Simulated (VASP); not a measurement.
# Cd4SeS3 (P3m1) in VASP: notebook

Cd4SeS3 is run at these levels: PBEsol; tasks: single point.

All numbers are computed with VASP 6.6.1; they aren't measurements. Logs are shortened: lines on timing, memory, paths and dates and some standing lists are left out, and cuts for length are marked.

### 1 The cell of the first run

Symmetry: P3m1, No. 156, trigonal system. The conventional cell has a = 4.124 Å, b = 4.124 Å, c = 13.713 Å, α = 90.00°, β = 90.00°, γ = 120.00°. Within 3.3 Å of Cd (site symmetry 3m) lie 4 S at 2.52 Å. Within 3.3 Å of Cd (site symmetry 3m) lie 3 S at 2.52 Å and 1 Se at 2.63 Å. Within 3.3 Å of Cd (site symmetry 3m) lie 4 S at 2.52 Å. Cd (site symmetry 3m) has 1 S at 2.51 Å and 3 Se at 2.59 Å within 3.3 Å. Within 3.3 Å of S (site symmetry 3m) lie 4 Cd at 2.51 to 2.52 Å. S (site symmetry 3m) has 4 Cd at 2.52 Å within 3.3 Å. S (site symmetry 3m) has 4 Cd at 2.52 Å within 3.3 Å. Within 3.4 Å of Se (site symmetry 3m) lie 4 Cd at 2.59 to 2.63 Å.

### 2 Single point, PBEsol

Input file INCAR:

```
SYSTEM = Cd4SeS3
  ALGO = Normal
  EDIFF = 1E-6
  ENCUT = 400
  GGA = PS
  GGA_COMPAT = .False.
  ISIF = 2
  ISMEAR = -1
  LASPH = .True.
  LCHARG = .False.
  LREAL = .False.
  LWAVE = .False.
  NBANDS = 46
  NELM = 120
  PREC = Accurate
  SIGMA = 0.05
```

Input file KPOINTS:

```
k-points
0
Gamma
  6 6 2
  0 0 0
```

Input file POSCAR:

```
Cd4SeS3
1.0
    4.1235012202      0.0000002887      0.0000000000
   -2.0617508601      3.5710566649      0.0000000000
    0.0000000000      0.0000000000     13.7134703319
Cd S Se
4 3 1
Direct
    0.6666670000      0.3333330000      0.2430920000
    0.6666670000      0.3333330000      0.7326340000
    0.3333330000      0.6666670000      0.4878790000
    0.3333330000      0.6666670000      0.9990230000
    0.3333330000      0.6666670000      0.1822930000
    0.3333330000      0.6666670000      0.6718470000
    0.6666670000      0.3333330000      0.4270550000
    0.6666670000      0.3333330000      0.9243440000
```

Potentials or basis: VASP PAW PBE potentials, release 64 (Cd, S, Se).

Started as:

```sh
cat potpaw_PBE.64/Cd/POTCAR potpaw_PBE.64/S/POTCAR potpaw_PBE.64/Se/POTCAR > POTCAR
mpirun -np 1 vasp_std > vasp.out
```

OUTCAR:

```text
SYSTEM = Cd4SeS3
   EDIFF = 1E-6
   ENCUT = 400
   GGA = PS
   ISIF = 2
   ISMEAR = -1
   LASPH = .True.
   LREAL = .False.
   NELM = 120
   PREC = Accurate

 ion  position               nearest neighbor table
   1  0.667  0.333  0.243-   5 2.52   5 2.52   5 2.52   7 2.52
   2  0.667  0.333  0.733-   6 2.52   6 2.52   6 2.52   8 2.63
   3  0.333  0.667  0.488-   7 2.52   7 2.52   7 2.52   6 2.52
   4  0.333  0.667  0.999-   5 2.51   8 2.59   8 2.59   8 2.59
   5  0.333  0.667  0.182-   4 2.51   1 2.52   1 2.52   1 2.52
   6  0.333  0.667  0.672-   2 2.52   2 2.52   2 2.52   3 2.52
   7  0.667  0.333  0.427-   3 2.52   3 2.52   3 2.52   1 2.52
   8  0.667  0.333  0.924-   4 2.59   4 2.59   4 2.59   2 2.63

  LATTYP: Found a hexagonal cell.
 ALAT       =     4.1235012202
 C/A-ratio  =     3.3256860128

  Lattice vectors:

 A1 = (   4.1235012202,   0.0000002887,   0.0000000000)
 A2 = (  -2.0617508601,   3.5710566649,   0.0000000000)
 A3 = (   0.0000000000,   0.0000000000,  13.7134703319)

Analysis of symmetry for initial positions (statically):
=====================================================================
 Subroutine PRICEL returns:
 Original cell was already a primitive cell.

 Routine SETGRP: Setting up the symmetry group for a
 hexagonal supercell.

 Subroutine GETGRP returns: Found  6 space group operations
 (whereof  6 operations were pure point group operations)
 out of a pool of 24 trial point group operations.

The static configuration has the point symmetry C_3v.

Analysis of symmetry for dynamics (positions and initial velocities):
=====================================================================
 Subroutine PRICEL returns:
 Original cell was already a primitive cell.

 Routine SETGRP: Setting up the symmetry group for a
 hexagonal supercell.

 Subroutine GETGRP returns: Found  6 space group operations
 (whereof  6 operations were pure point group operations)
 out of a pool of 24 trial point group operations.

The dynamic configuration has the point symmetry C_3v.

 Subroutine INISYM returns: Found  6 space group operations
 (whereof  6 operations are pure point group operations),
 and found     1 'primitive' translations

----------------------------------------------------------------------------------------

                                     Primitive cell

  volume of cell :     201.9344

  direct lattice vectors                    reciprocal lattice vectors
     4.123501220  0.000000289  0.000000000     0.242512347  0.140014592  0.000000000
    -2.061750860  3.571056665  0.000000000    -0.000000020  0.280029149  0.000000000
     0.000000000  0.000000000 13.713470332     0.000000000  0.000000000  0.072921002

  length of vectors
     4.123501220  4.123501220 13.713470332     0.280029149  0.280029149  0.072921002

  position of ions in fractional coordinates (direct lattice)
     0.666667000  0.333333000  0.243092000
     0.666667000  0.333333000  0.732634000
     0.333333000  0.666667000  0.487879000
     0.333333000  0.666667000  0.999023000
     0.333333000  0.666667000  0.182293000
     0.333333000  0.666667000  0.671847000
     0.666667000  0.333333000  0.427055000
     0.666667000  0.333333000  0.924344000

  ion indices of the primitive-cell ions
   primitive index   ion index
                 1           1
                 2           2
                 3           3
                 4           4
                 5           5
                 6           6
                 7           7
                 8           8

----------------------------------------------------------------------------------------

 KPOINTS: k-points

Automatic generation of k-mesh.
 Grid dimensions read from file:
 generate k-points for:    6    6    2

 Generating k-lattice:

  Cartesian coordinates                     Fractional coordinates (reciprocal lattice)
     0.040418725  0.023335765  0.000000000     0.166666667 -0.000000000  0.000000000
    -0.000000003  0.046671525  0.000000000    -0.000000000  0.166666667  0.000000000
     0.000000000  0.000000000  0.036460501     0.000000000  0.000000000  0.500000000

  Length of vectors
     0.046671525  0.046671525  0.036460501

  Shift w.r.t. Gamma in fractional coordinates (k-lattice)
     0.000000000  0.000000000  0.000000000

 Subroutine IBZKPT returns following result:
 ===========================================

 Found     14 irreducible k-points:

 Following reciprocal coordinates:
            Coordinates               Weight
  0.000000  0.000000  0.000000      1.000000
  0.166667  0.000000  0.000000      6.000000
  0.333333  0.000000  0.000000      6.000000
  0.500000 -0.000000  0.000000      3.000000
  0.166667  0.166667  0.000000      6.000000
  0.333333  0.166667  0.000000     12.000000
  0.333333  0.333333  0.000000      2.000000
  0.000000  0.000000  0.500000      1.000000
  0.166667  0.000000  0.500000      6.000000
  0.333333  0.000000  0.500000      6.000000
  0.500000 -0.000000  0.500000      3.000000
  0.166667  0.166667  0.500000      6.000000
  0.333333  0.166667  0.500000     12.000000
  0.333333  0.333333  0.500000      2.000000
   k-points           NKPTS =     14   k-points in BZ     NKDIM =     14   number of bands    NBANDS=     46
   number of dos      NEDOS =    301   number of ions     NIONS =      8
   total plane-waves  NPLWV =  70560
   dimension x,y,z NGX =    28 NGY =   28 NGZ =   90
   dimension x,y,z NGXF=    56 NGYF=   56 NGZF=  180
   ions per type =               4   3   1
   NGX,Y,Z   is equivalent  to a cutoff of  11.29, 11.29, 10.91 a.u.
   NGXF,Y,Z  is equivalent  to a cutoff of  22.58, 22.58, 21.82 a.u.
 SYSTEM =  Cd4SeS3
   PREC   = accura    normal or accurate (medium, high low for compatibility)
   ISTART =      0    job   : 0-new  1-cont  2-samecut
   ICHARG =      2    charge: 1-file 2-atom 10-const
   ISPIN  =      1    spin polarized calculation?
   LNONCOLLINEAR =      F non collinear calculations
   LSORBIT =      F    spin-orbit coupling
   LASPH  =      T    aspherical Exc in radial PAW
   ENCUT  =  400.0 eV  29.40 Ry    5.42 a.u.   6.72  6.72 22.36*2*pi/ulx,y,z
   NELM   =    120;   NELMIN=  2; NELMDL= -5     # of ELM steps
   EDIFF  = 0.1E-05   stopping-criterion for ELM
   LREAL  =      F    real-space projection
   EDIFFG = 0.1E-04   stopping-criterion for IOM
   NSW    =      0    number of steps for IOM
   IBRION =     -1    ionic relax: 0-MD 1-quasi-New 2-CG
   NFREE  =      0    steps in history (QN), initial steepest desc. (CG)
   ISIF   =      2    stress and relaxation
   ISYM   =      2    0-nonsym 1-usesym 2-fastsym
   POTIM  = 0.5000    time-step for ionic-motion
   TEBEG  =    0.0;   TEEND  =   0.0 temperature during run
   PSTRESS=    0.0 pullay stress
   NELECT =      72.0000    total number of electrons
   NUPDOWN=      -1.0000    fix difference up-down
   EMIN   =  10.00;   EMAX   =-10.00  energy-range for DOS
   EFERMI =   0.00;   METHOD = LEGACY
   ISMEAR =    -1;   SIGMA  =   0.05  broadening in eV -4-tet -1-fermi 0-gaus
   EFERMI_NEDOS =   21; number of points for ismear=-14 and -15
   IALGO  =     38    algorithm
   IMIX   =      4    mixing-type and parameters
     AMIX     =   0.40;   BMIX     =  1.00
     AMIX_MAG =   1.60;   BMIX_MAG =  1.00
  volume/ion in A,a.u.               =      25.24       170.34
  Fermi-wavevector in a.u.,A,eV,Ry     =   1.160866  2.193719 18.335358  1.347611
  Thomas-Fermi vector in A             =   2.297444
   LORBIT       =      0    0 simple, 1 ext, 2 COOP (PROOUT), +10 PAW based schemes
   GGA     = PS    functional components
   LHFCALC =     F    Hartree Fock is set to
   AEXX    =    0.0000 exact exchange contribution
   IVDW    =     0    specifies the selected vdW correction
   LEPSILON=     F    determine dielectric tensor
   LRPA    =     F    only Hartree local field effects (RPA)
 non-spin polarized calculation
  energy-cutoff  :      400.00
  volume of cell :      201.93
 maximum number of plane-waves:      3692
 NGX is ok and might be reduce to    28

 number of electron      72.0000035 magnetization

 Free energy of the ion-electron system (eV)
  ---------------------------------------------------
  ext. energy  EPLUGINS =         0.00000000
  ---------------------------------------------------
  free energy    TOTEN  =       -26.55044183 eV

  energy without entropy =      -26.55040098  energy(sigma->0) =      -26.55042141

 E-fermi :   1.8590     XC(G=0):  -9.3710

 val. band max:        1.4804136103   @ k =   0.0000   0.0000   0.0000
 cond. band min:       2.1742290540   @ k =   0.0000   0.0000   0.0000
 fundamental gap:      0.6938154437
 Fermi energy:         1.8590092220

 k-point     1 :       0.0000    0.0000    0.0000
  band No.  band energies     occupation
      1     -11.3080      2.00000
      2     -11.0898      2.00000
      3     -11.0823      2.00000
      4     -10.8688      2.00000
      5      -6.6116      2.00000
      6      -6.6116      2.00000
[... 38 lines left out ...]
     45       7.6228      0.00000
     46       7.8639      0.00000

 k-point     2 :       0.1667    0.0000    0.0000
  band No.  band energies     occupation
      1     -11.2092      2.00000
      2     -11.0169      2.00000
      3     -11.0059      2.00000
      4     -10.8235      2.00000
      5      -6.5768      2.00000
      6      -6.5696      2.00000
[... 38 lines left out ...]
     45       7.8867      0.00000
     46       7.9928      0.00000

 k-point     3 :       0.3333    0.0000    0.0000
  band No.  band energies     occupation
      1     -10.9970      2.00000
      2     -10.8712      2.00000
      3     -10.8511      2.00000
      4     -10.7443      2.00000
      5      -6.5267      2.00000
      6      -6.5045      2.00000
[... 528 lines left out ...]
     45       7.6086      0.00000
     46       7.7859      0.00000

 k-point    14 :       0.3333    0.3333    0.5000
  band No.  band energies     occupation
      1     -10.8024      2.00000
      2     -10.7642      2.00000
      3     -10.7373      2.00000
      4     -10.7245      2.00000
      5      -6.5169      2.00000
      6      -6.4634      2.00000
[... 38 lines left out ...]
     45       7.7738      0.00000
     46       7.8580      0.00000

------------------------ aborting loop because EDIFF is reached ----------------------------------------

  FORCE on cell =-STRESS in cart. coord.  units (eV):
  Direction    XX          YY          ZZ          XY          YZ          ZX
  --------------------------------------------------------------------------------------
  -------------------------------------------------------------------------------------
  Total        1.2447075      1.2447075      0.0125491      0.0000000      0.0000000      0.0000000
  in kB        9.8756941      9.8756941      0.0995663      0.0000000      0.0000000      0.0000000
  external PRESSURE =       6.6169848 kB  Pullay stress =       0.0000000 kB

 VOLUME and BASIS-vectors are now :
 -----------------------------------------------------------------------------
  energy-cutoff  :      400.00
  volume of cell :      201.93
      direct lattice vectors                 reciprocal lattice vectors
     4.123501220  0.000000289  0.000000000     0.242512347  0.140014592  0.000000000
    -2.061750860  3.571056665  0.000000000    -0.000000020  0.280029149  0.000000000
     0.000000000  0.000000000 13.713470332     0.000000000  0.000000000  0.072921002

 POSITION                                       TOTAL-FORCE (eV/Angst)
 -----------------------------------------------------------------------------------
      2.06175      1.19035      3.33363         0.000000     -0.000000      0.001850
      2.06175      1.19035     10.04695        -0.000000      0.000000      0.007431
     -0.00000      2.38071      6.69051         0.000000      0.000000      0.001291
     -0.00000      2.38071     13.70007        -0.000000     -0.000000      0.004551
     -0.00000      2.38071      2.49987        -0.000000     -0.000000     -0.000461
     -0.00000      2.38071      9.21335         0.000000     -0.000000      0.001050
      2.06175      1.19035      5.85641        -0.000000      0.000000     -0.002122
      2.06175      1.19035     12.67596         0.000000     -0.000000     -0.013590
 -----------------------------------------------------------------------------------
    total drift:                                0.000366     -0.000211      0.002179

  FREE ENERGIE OF THE ION-ELECTRON SYSTEM (eV)
  ---------------------------------------------------
  free  energy   TOTEN  =       -26.5504418320 eV

  energy  without entropy=      -26.5504009837  energy(sigma->0) =      -26.55042141
```

Wall time 75 s (1 thread of Intel Xeon (Emerald Rapids), shared host); peak memory 0.29 GiB.

Results:

* Free energy: -26.5504 eV
* Pressure: 0.7 GPa
* Largest force: 0.014 eV/Å
* Band gap on the k mesh: 0.69 eV

Forces on the atoms (eV/Å):
```
Cd   0.000  0.000  0.002
Cd   0.000  0.000  0.007
Cd   0.000  0.000  0.001
Cd   0.000  0.000  0.005
S    0.000  0.000  0.000
S    0.000  0.000  0.001
S    0.000  0.000 -0.002
Se   0.000  0.000 -0.014
```

Stress tensor (GPa, compression positive):
```
0.99 0.00 0.00
0.00 0.99 0.00
0.00 0.00 0.01
```

Caveat: semilocal functionals underestimate gaps, and a narrow one can read as zero; the PAW data sets were made with another functional, which shifts forces and pressure a little.

### 3 Single point, PBEsol

This run uses another cell than the first one, of 25.17 Å³/atom.

Input file INCAR:

```
  PREC = Accurate
  ENCUT = 400
  EDIFF = 1E-6
  ISMEAR = -1
  SIGMA = 0.05
  LREAL = False
  LASPH = True
  NELM = 120
  ALGO = Normal
  ISIF = 2
  LWAVE = False
  LCHARG = False
  GGA = PS
  NBANDS = 46
  GGA_COMPAT = False
```

Input file KPOINTS:

```
Automatic mesh
0
Gamma
  6 6 2
```

Input file POSCAR:

```
Cd4SeS3
1.0
    4.1235010000      0.0000000000      0.0000000000
   -2.0617510000      3.5710570000      0.0000000000
    0.0000000000      0.0000000000     13.6757550000
Cd S Se
4 3 1
Direct
    0.6666670000      0.3333330000      0.2452470000
    0.6666670000      0.3333330000      0.7359420000
    0.3333330000      0.6666670000      0.4905950000
    0.3333330000      0.6666670000      0.9858900000
    0.3333330000      0.6666670000      0.1846020000
    0.3333330000      0.6666670000      0.6752970000
    0.6666670000      0.3333330000      0.4299500000
    0.6666670000      0.3333330000      0.9206450000
```

Potentials or basis: VASP PAW PBE potentials, release 64 (Cd, S, Se).

Started as:

```sh
cat potpaw_PBE.64/Cd/POTCAR potpaw_PBE.64/S/POTCAR potpaw_PBE.64/Se/POTCAR > POTCAR
mpirun -np 1 vasp_std > vasp.out
```

It took 81 s on 1 thread of Intel Xeon (Emerald Rapids), shared host; peak memory 0.29 GiB.

It converged, with:

* Free energy: -26.3997 eV
* Pressure: 1.2 GPa
* Largest force: 1.120 eV/Å
* Band gap on the k mesh: 0.93 eV

Forces on the atoms (eV/Å):
```
Cd   0.000  0.000 -0.085
Cd   0.000  0.000 -0.705
Cd   0.000  0.000 -0.068
Cd   0.000  0.000  1.120
S    0.000  0.000 -0.693
S    0.000  0.000 -0.019
S    0.000  0.000  0.063
Se   0.000  0.000  0.386
```

Stress tensor (GPa, compression positive):
```
1.71 0.00 0.00
0.00 1.71 0.00
0.00 0.00 0.34
```

Levels at points of the mesh, in eV from the valence-band top:
```csv
k point,band 34,band 35,band 36,band 37,band 38,band 39
"(0.00, 0.00, 0.00)",-0.12,0.00,0.00,0.93,2.56,2.62
"(0.50, 0.00, 0.00)",-1.38,-1.36,-0.84,2.98,3.21,3.51
"(0.00, 0.00, 0.50)",-0.16,-0.08,-0.08,1.78,2.00,2.62
"(0.50, 0.00, 0.50)",-1.19,-1.06,-0.98,2.87,3.06,3.61
```

Caveat: the PAW data sets were made with another functional, which shifts forces and pressure a little.
